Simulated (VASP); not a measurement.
# Mg3I (Pm-3m) in VASP: single point with r2SCAN

Aim: the single point of Mg3I with r2SCAN.

Program: VASP 6.6.1. These are calculated values, not measurements. Logs are shortened: lines on timing, memory, paths and dates and some standing lists are left out, and cuts for length are marked.

## (1) The cell of the first run

It takes space group Pm-3m (No. 221, cubic). Conventional cell: a = 4.409 Å, b = 4.409 Å, c = 4.409 Å, α = 90.00°, β = 90.00°, γ = 90.00°. Within 4.1 Å of Mg (site symmetry 4/mmm) lie 8 Mg at 3.12 Å and 4 I at 3.12 Å. I (site symmetry m-3m) has 12 Mg at 3.12 Å within 4.1 Å.

## (2) Single point, r2SCAN

The input, POSCAR:

```
Mg3I
1.0
    4.4092930000      0.0000000000      0.0000000000
    0.0000000000      4.4092930000      0.0000000000
    0.0000000000      0.0000000000      4.4092930000
Mg I
3 1
Direct
    0.0000000000      0.5000000000      0.5000000000
    0.5000000000      0.0000000000      0.5000000000
    0.5000000000      0.5000000000      0.0000000000
    0.0000000000      0.0000000000      0.0000000000
```

The input, INCAR.step1:

```
ALGO = Normal
EDIFF = 1E-5
ENCUT = 660
GGA = PE
GGA_COMPAT = F
ISMEAR = -1
LASPH = T
LCHARG = F
LREAL = F
LWAVE = T
NBANDS = 14
NELM = 120
PREC = Accurate
SIGMA = 0.1
```

The input, INCAR.step2:

```
ALGO = Normal
EDIFF = 1E-6
ENCUT = 660
GGA_COMPAT = F
ISIF = 2
ISMEAR = -1
ISTART = 1
LASPH = T
LCHARG = T
LELF = T
LMIXTAU = T
LREAL = F
LVHAR = T
LWAVE = F
METAGGA = R2SCAN
NBANDS = 14
NELM = 120
PREC = Accurate
SIGMA = 0.1
```

The input, KPOINTS:

```
k-points
0
Gamma
  4 4 4
```

Potentials or basis: VASP PAW PBE potentials, release 64 (Mg, I).

Launch:

```bash
$ cat potpaw_PBE.64/Mg/POTCAR potpaw_PBE.64/I/POTCAR > POTCAR
$ cp INCAR.step1 INCAR
$ mpirun -np 1 vasp_std > vasp.out
$ cp INCAR.step2 INCAR
$ mpirun -np 1 vasp_std > vasp.out
```

OUTCAR:

```text
EDIFF = 1E-6
   ENCUT = 660
   ISIF = 2
   ISMEAR = -1
   ISTART = 1
   LASPH = T
   LREAL = F
   METAGGA = R2SCAN
   NELM = 120
   PREC = Accurate

 ion  position               nearest neighbor table
   1  0.000  0.500  0.500-   2 3.12   3 3.12   4 3.12   3 3.12   4 3.12   2 3.12   4 3.12   4 3.12
                             2 3.12   3 3.12   3 3.12   2 3.12
   2  0.500  0.000  0.500-   1 3.12   3 3.12   4 3.12   3 3.12   4 3.12   1 3.12   3 3.12   3 3.12
                             1 3.12   4 3.12   4 3.12   1 3.12
   3  0.500  0.500  0.000-   1 3.12   2 3.12   4 3.12   1 3.12   2 3.12   2 3.12   4 3.12   2 3.12
                             1 3.12   4 3.12   1 3.12   4 3.12
   4  0.000  0.000  0.000-   1 3.12   2 3.12   3 3.12   1 3.12   2 3.12   1 3.12   3 3.12   1 3.12
                             2 3.12   3 3.12   2 3.12   3 3.12

  LATTYP: Found a simple cubic cell.
 ALAT       =     4.4092930000

  Lattice vectors:

 A1 = (   4.4092930000,   0.0000000000,   0.0000000000)
 A2 = (   0.0000000000,   4.4092930000,   0.0000000000)
 A3 = (   0.0000000000,   0.0000000000,   4.4092930000)

Analysis of symmetry for initial positions (statically):
=====================================================================
 Subroutine PRICEL returns:
 Original cell was already a primitive cell.

 Routine SETGRP: Setting up the symmetry group for a
 simple cubic supercell.

 Subroutine GETGRP returns: Found 48 space group operations
 (whereof 48 operations were pure point group operations)
 out of a pool of 48 trial point group operations.

The static configuration has the point symmetry O_h .

Analysis of symmetry for dynamics (positions and initial velocities):
=====================================================================
 Subroutine PRICEL returns:
 Original cell was already a primitive cell.

 Routine SETGRP: Setting up the symmetry group for a
 simple cubic supercell.

 Subroutine GETGRP returns: Found 48 space group operations
 (whereof 48 operations were pure point group operations)
 out of a pool of 48 trial point group operations.

The dynamic configuration has the point symmetry O_h .

 Subroutine INISYM returns: Found 48 space group operations
 (whereof 48 operations are pure point group operations),
 and found     1 'primitive' translations

----------------------------------------------------------------------------------------

                                     Primitive cell

  volume of cell :      85.7249

[... 89 lines left out ...]
   NUPDOWN=      -1.0000    fix difference up-down
   EMIN   =  10.00;   EMAX   =-10.00  energy-range for DOS
   EFERMI =   0.00;   METHOD = LEGACY
   ISMEAR =    -1;   SIGMA  =   0.10  broadening in eV -4-tet -1-fermi 0-gaus
   EFERMI_NEDOS =   21; number of points for ismear=-14 and -15
   IALGO  =     38    algorithm
   IMIX   =      4    mixing-type and parameters
     AMIX     =   0.40;   BMIX     =  1.00
     AMIX_MAG =   1.60;   BMIX_MAG =  1.00
  volume/ion in A,a.u.               =      21.43       144.63
  Fermi-wavevector in a.u.,A,eV,Ry     =   0.873012  1.649754 10.369685  0.762150
  Thomas-Fermi vector in A             =   1.992343
   LORBIT       =      0    0 simple, 1 ext, 2 COOP (PROOUT), +10 PAW based schemes
   METAGGA = R2SCAN    functional components
   LHFCALC =     F    Hartree Fock is set to
   AEXX    =    0.0000 exact exchange contribution
   IVDW    =     0    specifies the selected vdW correction
   LEPSILON=     F    determine dielectric tensor
   LRPA    =     F    only Hartree local field effects (RPA)
 non-spin polarized calculation
  energy-cutoff  :      660.00
  volume of cell :       85.72
 maximum number of plane-waves:      3362
 NGX is ok and might be reduce to    40

 number of electron      13.0000000 magnetization

 Free energy of the ion-electron system (eV)
  ---------------------------------------------------
  ext. energy  EPLUGINS =         0.00000000
  ---------------------------------------------------
  free energy    TOTEN  =       -35.71933485 eV

  energy without entropy =      -35.65531835  energy(sigma->0) =      -35.68732660

 E-fermi :   6.1331     XC(G=0):  -9.9997

 val. band max:        6.0648634384   @ k =   0.2500   0.0000   0.0000
 cond. band min:       6.1795116648   @ k =   0.2500   0.0000   0.0000
 fundamental gap:      0.1146482265
 Fermi energy:         6.1330501459

 k-point     1 :       0.0000    0.0000    0.0000
  band No.  band energies     occupation
      1     -10.2949      2.00000
      2       0.2163      2.00000
      3       0.2163      2.00000
      4       0.2163      2.00000
      5       0.9640      2.00000
      6       5.6968      1.97483
      7       5.6968      1.97483
      8       8.8984      0.00000
      9       8.8984      0.00000
     10       8.8984      0.00000
     11      10.8133      0.00000
     12      10.8133      0.00000
     13      10.8133      0.00000
     14      11.1064      0.00000
[... 139 lines left out ...]
      1      -9.6310      2.00000
      2      -0.9983      2.00000
      3      -0.9983      2.00000
      4      -0.9983      2.00000
      5       3.5297      2.00000
      6       3.7885      2.00000
      7       3.7885      2.00000
      8       3.7885      2.00000
      9      11.4977      0.00000
     10      11.4977      0.00000
     11      11.4977      0.00000
     12      14.9723      0.00000
     13      15.1446      0.00000
     14      15.1446      0.00000

------------------------ aborting loop because EDIFF is reached ----------------------------------------

  FORCE on cell =-STRESS in cart. coord.  units (eV):
  Direction    XX          YY          ZZ          XY          YZ          ZX
  --------------------------------------------------------------------------------------
  -------------------------------------------------------------------------------------
  Total        4.9637424      4.9637424      4.9637424      0.0000000      0.0000000      0.0000000
  in kB       92.7711508     92.7711508     92.7711508      0.0000000      0.0000000      0.0000000
  external PRESSURE =      92.7711508 kB  Pullay stress =       0.0000000 kB

 VOLUME and BASIS-vectors are now :
 -----------------------------------------------------------------------------
  energy-cutoff  :      660.00
  volume of cell :       85.72
      direct lattice vectors                 reciprocal lattice vectors
     4.409293000  0.000000000  0.000000000     0.226793729  0.000000000  0.000000000
     0.000000000  4.409293000  0.000000000     0.000000000  0.226793729  0.000000000
     0.000000000  0.000000000  4.409293000     0.000000000  0.000000000  0.226793729

 POSITION                                       TOTAL-FORCE (eV/Angst)
 -----------------------------------------------------------------------------------
      0.00000      2.20465      2.20465         0.000000      0.000000      0.000000
      2.20465      0.00000      2.20465         0.000000      0.000000      0.000000
      2.20465      2.20465      0.00000         0.000000      0.000000      0.000000
      0.00000      0.00000      0.00000         0.000000      0.000000      0.000000
 -----------------------------------------------------------------------------------
    total drift:                               -0.000000      0.000000      0.000000

  FREE ENERGIE OF THE ION-ELECTRON SYSTEM (eV)
  ---------------------------------------------------
  free  energy   TOTEN  =       -35.7193348541 eV

  energy  without entropy=      -35.6553183515  energy(sigma->0) =      -35.68732660
```

OUTCAR.step1:

```text
EDIFF = 1E-5
   ENCUT = 660
   GGA = PE
   ISMEAR = -1
   LASPH = T
[... 384 lines left out ...]
      0.00000      2.20465      2.20465         0.000000      0.000000      0.000000
      2.20465      0.00000      2.20465         0.000000      0.000000      0.000000
      2.20465      2.20465      0.00000         0.000000      0.000000      0.000000
      0.00000      0.00000      0.00000         0.000000      0.000000      0.000000
 -----------------------------------------------------------------------------------
    total drift:                               -0.000000      0.000000      0.000000

  FREE ENERGIE OF THE ION-ELECTRON SYSTEM (eV)
  ---------------------------------------------------
  free  energy   TOTEN  =        -5.0625789072 eV

  energy  without entropy=       -4.9993022376  energy(sigma->0) =       -5.03094057
```

OSZICAR.step1:

```text
N       E                     dE             d eps       ncg     rms          rms(c)
DAV:   1     0.341036155624E+02    0.34104E+02   -0.48514E+03   280   0.827E+02
DAV:   2    -0.272142218058E+01   -0.36825E+02   -0.33749E+02   364   0.110E+02
DAV:   3    -0.517307344071E+01   -0.24517E+01   -0.24245E+01   388   0.256E+01
DAV:   4    -0.520015943076E+01   -0.27086E-01   -0.27082E-01   328   0.342E+00
DAV:   5    -0.520056924540E+01   -0.40981E-03   -0.40981E-03   370   0.457E-01    0.124E+01
DAV:   6    -0.509037072679E+01    0.11020E+00   -0.13770E-01   310   0.149E+00    0.811E+00
DAV:   7    -0.506802310879E+01    0.22348E-01   -0.13282E-01   304   0.145E+00    0.150E+00
DAV:   8    -0.506290692713E+01    0.51162E-02   -0.30447E-02   292   0.826E-01    0.624E-01
DAV:   9    -0.506258341012E+01    0.32352E-03   -0.22488E-03   298   0.276E-01    0.162E-01
DAV:  10    -0.506257968849E+01    0.37216E-05   -0.10798E-04   358   0.591E-02    0.294E-02
DAV:  11    -0.506257890720E+01    0.78129E-06   -0.11494E-05   194   0.154E-02
   1 F= -.50625789E+01 E0= -.50309406E+01  d E =-.632767E-01
```

Wall time 1.8 min (1 thread of Intel Xeon 8481C, shared host); peak memory 0.26 GiB.

Results:

```
Free energy            : -35.7193 eV
Pressure               : 9.3 GPa
Band gap on the k mesh : zero (an odd number of electrons rules out a gap without spin polarisation)
```

Caveat: the cell stands under pressure; the PAW data sets were made with another functional, which shifts forces and pressure a little; spin-orbit coupling is left out, which moves the levels of the heavy elements.

The gap in the log of VASP goes by the Fermi energy; the results here count the filled bands.